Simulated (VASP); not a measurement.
Write the native input for VASP 6.6.1 that does the following.

- Task: single point
- Functional: r2SCAN
- Potentials or basis: VASP PAW PBE potentials, release 64 (Co, Sn_d)
- Cutoff: 520 eV
- k mesh: 9 × 9 × 8
- Occupations: gaussian, width 0.1 eV
- Spin: no spin polarisation
- Dipole correction: no
- Further INCAR settings: ALGO = Normal; EDIFF = 1e-06; NBANDS = 44

CoSn:

```
Co Sn
1.0
     5.24310    0.00000    0.00000
    -2.62155    4.54066    0.00000
     0.00000    0.00000    4.18408
Co Sn
3 3
Cartesian
  -1.3108 2.2703 0.0000
  1.3108 2.2703 0.0000
  2.6215 0.0000 0.0000
  2.6215 1.5136 2.0920
  0.0000 3.0271 2.0920
  0.0000 0.0000 0.0000
```

The input as run:

POSCAR

```
CoSn
1.0
    5.2430973773      0.0000000000      0.0000000000
   -2.6215486886      4.5406555232      0.0000000000
    0.0000000000      0.0000000000      4.1840835631
Co Sn
3 3
Direct
    0.0000000000      0.5000000000      0.0000000000
    0.5000000000      0.5000000000      0.0000000000
    0.5000000000      0.0000000000      0.0000000000
    0.6666666667      0.3333333333      0.5000000000
    0.3333333333      0.6666666667      0.5000000000
    0.0000000000      0.0000000000      0.0000000000
```

INCAR.step1

```
ALGO     = Normal         # electronic algorithm
EDIFF    = 1E-4           # SCF threshold, eV
ENCUT    = 520            # plane-wave cutoff, eV
GGA      = PE             # functional
ISMEAR   = 0              # smearing method
LASPH    = True           # aspherical terms in the spheres
LCHARG   = False          # write CHGCAR
LREAL    = False          # projectors in reciprocal space
LWAVE    = True           # write WAVECAR
NBANDS   = 44             # bands
NELM     = 100            # most SCF steps
PREC     = Accurate       # precision mode
SIGMA    = 0.1            # smearing width, eV
```

INCAR.step2

```
ALGO     = Normal         # electronic algorithm
EDIFF    = 1E-6           # SCF threshold, eV
ENCUT    = 520            # plane-wave cutoff, eV
ISIF     = 2              # what is computed and relaxed
ISMEAR   = 0              # smearing method
ISTART   = 1            
LASPH    = True           # aspherical terms in the spheres
LCHARG   = False          # write CHGCAR
LMIXTAU  = True         
LREAL    = False          # projectors in reciprocal space
LWAVE    = False          # write WAVECAR
METAGGA  = R2SCAN         # meta-GGA
NBANDS   = 44             # bands
NELM     = 100            # most SCF steps
PREC     = Accurate       # precision mode
SIGMA    = 0.1            # smearing width, eV
```

KPOINTS

```
k-points
0
Gamma
  9 9 8
```

Potentials or basis: VASP PAW PBE potentials, release 64 (Co, Sn_d).

Command:

```console
$ cat potpaw_PBE.64/Co/POTCAR potpaw_PBE.64/Sn_d/POTCAR > POTCAR
$ cp INCAR.step1 INCAR
$ mpirun -np 1 vasp_std > vasp.out
$ cp INCAR.step2 INCAR
$ mpirun -np 1 vasp_std > vasp.out
```

Results of the run:

The pressure is 0.3 GPa. The band gap on the k mesh is zero (an odd number of electrons rules out a gap without spin polarisation).

Caveat: the PAW data sets were made with another functional, which shifts forces and pressure a little; spin-orbit coupling is left out, which moves the levels of the heavy elements; the run has no spin polarisation.

Run time: 11 min on 1 thread of Intel(R) Xeon(R) Platinum 8488C (Sapphire Rapids) (shared host), peak memory 0.36 GiB.
